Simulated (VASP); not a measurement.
# Y8Ga15 (a cell with a defect) in VASP: single point with PBE

Aim: the single point of Y8Ga15 (a cell with a defect) with PBE.

Everything below comes from runs of VASP 6.6.1. Logs are shortened: lines on timing, memory, paths and dates and some standing lists are left out, and cuts for length are marked.

### 1 The cell of the first run

The cell holds a defect, 23 atoms: a = 8.419 Å, b = 8.419 Å, c = 8.208 Å, α = 90.00°, β = 90.00°, γ = 120.00°.

### 2 Single point, PBE

Input file INCAR:

```
SYSTEM = Y8Ga15
ALGO = Normal ; EDIFF = 1E-6
ENCUT = 400 ; GGA = PE
GGA_COMPAT = .False. ; ISIF = 2
ISMEAR = -1 ; LASPH = .True.
LCHARG = .False. ; LREAL = .False.
LWAVE = .False. ; NBANDS = 158
NELM = 120 ; PREC = Accurate
SIGMA = 0.05
```

Input file KPOINTS:

```
k-points
0
Gamma
  2 2 2
  0 0 0
```

Input file POSCAR:

```
Y8Ga15
1.0
    8.4192620000     -0.0000005800      0.0000000000
   -4.2096305000      7.2912962900      0.0000000000
    0.0000000000      0.0000000000      8.2076320000
Ga Y
15 8
Direct
    0.1667351665      0.3349023273      0.2455682711
    0.3363388097      0.1653224814      0.2556287855
    0.1655434252      0.3360866160      0.7546721149
    0.3363579171      0.1652929942      0.7494317484
    0.1629151155      0.8295215081      0.2348238810
    0.3387780845      0.6707689555      0.2685065558
    0.1472254564      0.8235180476      0.7583892650
    0.3538009702      0.6807721162      0.7447984997
    0.6721353080      0.3387314534      0.2347734401
    0.8308712296      0.1628638358      0.2685573622
    0.6781318219      0.3544167307      0.7583969408
    0.8208602224      0.1478353688      0.7447662127
    0.6695167372      0.8321397385      0.2023928461
    0.8314643661      0.6701736273      0.2933710966
    0.7893272553      0.7123188047      0.7427525990
    0.0190664911      0.0174088401      0.0038916218
    0.0196078107      0.0192901242      0.4990663568
    0.0045241139      0.4971568646     -0.0013485010
    0.0061539393      0.4955272506      0.5021017024
    0.4946122845      0.0069971490      0.0002539100
    0.4954360256      0.0061767189      0.5017575106
    0.4842267383      0.4825898086      0.0038841897
    0.4823484697      0.4820523183      0.4990724487
```

Potentials or basis: VASP PAW PBE potentials, release 64 (Ga_d, Y_sv).

Run with:

```console
> cat potpaw_PBE.64/Ga_d/POTCAR potpaw_PBE.64/Y_sv/POTCAR > POTCAR
> mpirun -np 1 vasp_std > vasp.out
```

OUTCAR:

```text
SYSTEM = Y8Ga15
   EDIFF = 1E-6
   ENCUT = 400
   GGA = PE
   ISIF = 2
   ISMEAR = -1
   LASPH = .True.
   LREAL = .False.
   NELM = 120
   PREC = Accurate

 ion  position               nearest neighbor table
   1  0.167  0.335  0.246-   6 2.46  10 2.46   2 2.47  16 3.05  22 3.05  17 3.10  23 3.10  18 3.12
                            19 3.15
   2  0.336  0.165  0.256-   9 2.45   5 2.45   1 2.47  17 3.06  23 3.06  21 3.08  16 3.10  22 3.10
                            20 3.12
   3  0.166  0.336  0.755-   4 2.49  12 2.52   8 2.52  18 3.09  22 3.10  16 3.10  19 3.11  17 3.12
                            23 3.12
   4  0.336  0.165  0.749-   3 2.49  11 2.50   7 2.50  21 3.08  20 3.09  17 3.09  23 3.09  22 3.12
                            16 3.12
   5  0.163  0.830  0.235-   2 2.45   6 2.46  14 2.46  16 3.08  20 3.09  18 3.10  17 3.26  21 3.27
                            19 3.28
   6  0.339  0.671  0.269-   1 2.46   5 2.46  13 2.47  23 3.08  19 3.09  21 3.11  22 3.27  18 3.29
                            20 3.30
   7  0.147  0.824  0.758-   4 2.50   8 2.56  15 2.67  18 3.10  16 3.11  17 3.19  19 3.19  20 3.22
                            21 3.30
   8  0.354  0.681  0.745-   3 2.52   7 2.56  21 3.10  23 3.14  20 3.18  22 3.22  19 3.23  18 3.29
[... 9 lines left out ...]
  13  0.670  0.832  0.202-  10 2.47   6 2.47  14 2.48  16 3.03  22 3.03  20 3.04  17 3.53  23 3.53
                            21 3.53
  14  0.831  0.670  0.293-   5 2.46   9 2.46  13 2.48  17 3.06  23 3.06  19 3.07  16 3.47  22 3.47
                            18 3.50
  15  0.789  0.712  0.743-   7 2.67  11 2.67  23 3.07  17 3.07  22 3.16  16 3.16
  16  0.019  0.017  0.004-  13 3.03   1 3.05   5 3.08   3 3.10   2 3.10   7 3.11   4 3.12  15 3.16
                            12 3.22  10 3.27  14 3.47  22 3.92  20 4.05  17 4.06  18 4.10  17 4.14
  17  0.020  0.019  0.499-   2 3.06  14 3.06  15 3.07  10 3.08   4 3.09   1 3.10   3 3.12  12 3.14
                             7 3.19   5 3.26  13 3.53  23 3.90  21 4.06  16 4.06  19 4.07  16 4.14
  18  0.005  0.497  0.999-   3 3.09   7 3.10  11 3.10   9 3.10   5 3.10   1 3.12   8 3.29  12 3.29
                             6 3.29  10 3.29  14 3.50  19 4.08  22 4.10  16 4.10  19 4.13  20 4.21
  19  0.006  0.496  0.502-  14 3.07  10 3.09   6 3.09   3 3.11   1 3.15   7 3.19  11 3.19   8 3.23
                            12 3.23   5 3.28   9 3.28  23 4.07  17 4.07  18 4.08  18 4.13  21 4.21
  20  0.495  0.007  0.000-  13 3.04   9 3.09   4 3.09   5 3.09   2 3.12   8 3.18  12 3.18   7 3.22
                            11 3.22   6 3.30  10 3.30  16 4.05  22 4.05  21 4.09  21 4.12  18 4.21
  21  0.495  0.006  0.502-   2 3.08   4 3.08  12 3.10   8 3.10  10 3.11   6 3.11   5 3.27   9 3.27
                             7 3.30  11 3.30  13 3.53  17 4.06  23 4.06  20 4.09  20 4.12  19 4.21
  22  0.484  0.483  0.004-  13 3.03   1 3.05   9 3.08   3 3.10   2 3.10  11 3.11   4 3.12  15 3.16
                             8 3.22   6 3.27  14 3.47  16 3.92  20 4.05  23 4.06  18 4.10  23 4.14
  23  0.482  0.482  0.499-   2 3.06  14 3.06  15 3.07   6 3.08   4 3.09   1 3.10   3 3.12   8 3.14
                            11 3.19   9 3.26  13 3.53  17 3.90  21 4.06  22 4.06  19 4.07  22 4.14

  LATTYP: Found a hexagonal cell.
 ALAT       =     8.4192620000
 C/A-ratio  =     0.9748635926

  Lattice vectors:

 A1 = (   8.4192620000,  -0.0000005800,   0.0000000000)
 A2 = (  -4.2096305000,   7.2912962900,   0.0000000000)
[... 174 lines left out ...]
  volume/ion in A,a.u.               =      21.91       147.83
  Fermi-wavevector in a.u.,A,eV,Ry     =   1.350739  2.552527 24.823772  1.824496
  Thomas-Fermi vector in A             =   2.478219
   LORBIT       =      0    0 simple, 1 ext, 2 COOP (PROOUT), +10 PAW based schemes
   GGA     = PE    functional components
   LHFCALC =     F    Hartree Fock is set to
   AEXX    =    0.0000 exact exchange contribution
   IVDW    =     0    specifies the selected vdW correction
   LEPSILON=     F    determine dielectric tensor
   LRPA    =     F    only Hartree local field effects (RPA)
 non-spin polarized calculation
  energy-cutoff  :      400.00
  volume of cell :      503.84
 maximum number of plane-waves:      9186
 NGX is ok and might be reduce to    56
   NGX = 27   NGY = 27   NGZ = 27

 number of electron     282.9999992 magnetization

 Free energy of the ion-electron system (eV)
  ---------------------------------------------------
  ext. energy  EPLUGINS =         0.00000000
  ---------------------------------------------------
  free energy    TOTEN  =      -108.66367429 eV

  energy without entropy =     -108.53835464  energy(sigma->0) =     -108.60101446

 E-fermi :   4.5385     XC(G=0): -10.5395

 val. band max:        4.5021648187   @ k =   0.5000   0.0000   0.5000
 cond. band min:       4.5788081210   @ k =   0.5000   0.0000   0.0000
 fundamental gap:      0.0766433023
 Fermi energy:         4.5384604022

 k-point     1 :       0.0000    0.0000    0.0000
  band No.  band energies     occupation
      1     -38.1327      2.00000
      2     -38.1008      2.00000
      3     -38.0832      2.00000
      4     -38.0342      2.00000
      5     -37.9506      2.00000
      6     -37.9463      2.00000
[... 1237 lines left out ...]
    152       6.7435      0.00000
    153       6.8180      0.00000
 [bands above 153 left out]

------------------------ aborting loop because EDIFF is reached ----------------------------------------

  FORCE on cell =-STRESS in cart. coord.  units (eV):
  Direction    XX          YY          ZZ          XY          YZ          ZX
  --------------------------------------------------------------------------------------
  -------------------------------------------------------------------------------------
  Total       -3.7655393     -1.4652530     -2.3967889      1.9943570     -0.2851922      0.4965472
  in kB      -11.9740518     -4.6593634     -7.6215575      6.3418631     -0.9068837      1.5789722
  external PRESSURE =      -8.0849909 kB  Pullay stress =       0.0000000 kB

 VOLUME and BASIS-vectors are now :
 -----------------------------------------------------------------------------
  energy-cutoff  :      400.00
  volume of cell :      503.84
      direct lattice vectors                 reciprocal lattice vectors
     8.419262000 -0.000000580  0.000000000     0.118775261  0.068574906  0.000000000
    -4.209630500  7.291296290  0.000000000     0.000000009  0.137149829  0.000000000
     0.000000000  0.000000000  8.207632000     0.000000000  0.000000000  0.121837821

 POSITION                                       TOTAL-FORCE (eV/Angst)
 -----------------------------------------------------------------------------------
     -0.00603      2.44187      2.01553         0.000083     -0.000560      0.001774
      2.13578      1.20542      2.09811        -0.011434      0.006113      0.002714
     -0.02105      2.45051      6.19407        -0.020907      0.011672      0.023422
      2.13606      1.20520      6.15106        -0.014237      0.007263     -0.015964
     -2.12035      6.04829      1.92735        -0.006617      0.010048     -0.005963
      0.02857      4.89078      2.20380        -0.003938      0.021158      0.010527
[... 15 lines left out ...]
      2.04531      3.51871      0.03188        -0.008193      0.029032     -0.001788
      2.03176      3.51479      4.09620        -0.006740      0.012624     -0.004358
 -----------------------------------------------------------------------------------
    total drift:                                0.000815      0.000434     -0.000918

  FREE ENERGIE OF THE ION-ELECTRON SYSTEM (eV)
  ---------------------------------------------------
  free  energy   TOTEN  =      -108.6636742850 eV

  energy  without entropy=     -108.5383546362  energy(sigma->0) =     -108.60101446
```

Run time: 36 min. Hardware: 1 thread of Intel Xeon 8259CL, shared host; peak memory 0.6 GiB.

Results:

```yaml
Free_energy: -108.6637 eV
Pressure: -0.8 GPa
Largest_force: 0.356 eV/Å
Band_gap_on_the_k_mesh: zero (an odd number of electrons rules out a gap without spin polarisation)
```

Forces on the atoms (eV/Å):
```
Ga   0.000 -0.001  0.002
Ga  -0.011  0.006  0.003
Ga  -0.021  0.012  0.023
Ga  -0.014  0.007 -0.016
Ga  -0.007  0.010 -0.006
Ga  -0.004  0.021  0.011
Ga   0.025  0.021  0.027
Ga  -0.017  0.012 -0.006
Ga  -0.012  0.001 -0.006
Ga  -0.019 -0.006  0.010
Ga  -0.005 -0.032  0.027
Ga  -0.019  0.009 -0.006
Ga  -0.038  0.023 -0.010
Ga  -0.014  0.008  0.012
Ga   0.305 -0.177 -0.047
Y   -0.029 -0.007 -0.002
Y   -0.014 -0.001 -0.004
Y   -0.025  0.014 -0.023
Y   -0.041  0.024  0.013
Y   -0.007  0.004 -0.002
Y   -0.017  0.010  0.005
Y   -0.008  0.029 -0.002
Y   -0.007  0.013 -0.004
```

Caveat: the k points lie up to 0.43 Å⁻¹ apart, too coarse for converged energies and pressures of a metal.

The gap in the log of VASP goes by the Fermi energy; the results here count the filled bands.